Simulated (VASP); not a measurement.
Write the native input for VASP 6.6.1 that does the following.

```yaml
Task: single point
Functional: PBE
Potentials_or_basis: VASP PAW PBE potentials, release 64 (Ca_sv, Os, C)
Cutoff: 520 eV
k_mesh: 6 × 6 × 2
Occupations: gaussian, width 0.2 eV
Spin: no spin polarisation
Dipole_correction: no
Further_INCAR_settings: ALGO = Fast; EDIFF = 1e-06; NBANDS = 36
```

The structure of CaOsC2 lies in POSCAR:

```
CaOsC2
1.0
    3.3817151513      0.0091083016      0.0005226400
   -1.6826820111      2.9376794399      0.0005714905
   -0.0091599904     -0.0042926518     11.7494381380
Ca Os C
2 2 4
Direct
    0.5001215990      0.4996583028      0.3770897244
    0.4998385258      0.5003035601      0.8770592522
   -0.1659200179      0.1653770974      0.1586242841
    0.1658055750     -0.1653618552      0.6585965712
   -0.1652822688      0.1645808721      0.0064781471
    0.1679021151      0.8311458533      0.2098602260
    0.1654740967      0.8352976453      0.5064563829
    0.8320603751      0.1689985239      0.7098171123
```

One way to write it, as run:

INCAR

```
SYSTEM = CaOsC2
  PREC = Accurate
  ENCUT = 520
  EDIFF = 1E-6
  ISMEAR = 0
  SIGMA = 0.2
  LREAL = .False.
  LASPH = .True.
  NELM = 80
  ALGO = Fast
  ISIF = 2
  LWAVE = .False.
  LCHARG = .False.
  GGA = PE
  NBANDS = 36
```

KPOINTS

```
Automatic mesh
0
Gamma
  6 6 2
  0 0 0
```

Potentials or basis: VASP PAW PBE potentials, release 64 (Ca_sv, Os, C).

Command:

```console
$ cat potpaw_PBE.64/Ca_sv/POTCAR potpaw_PBE.64/Os/POTCAR potpaw_PBE.64/C/POTCAR > POTCAR
$ mpirun -np 1 vasp_std > vasp.out
```

Results of the run:

The pressure is 1.4 GPa, the largest force is 0.376 eV/Å and the band gap on the k mesh is zero (bands 26 and 27 overlap by 1.17 eV).

Caveat: spin-orbit coupling is left out, which moves the levels of the heavy elements.

Run time: 10 min on 1 thread of Oxide Virtual Turin-like Processor, with other jobs on the host, peak memory 0.31 GiB.
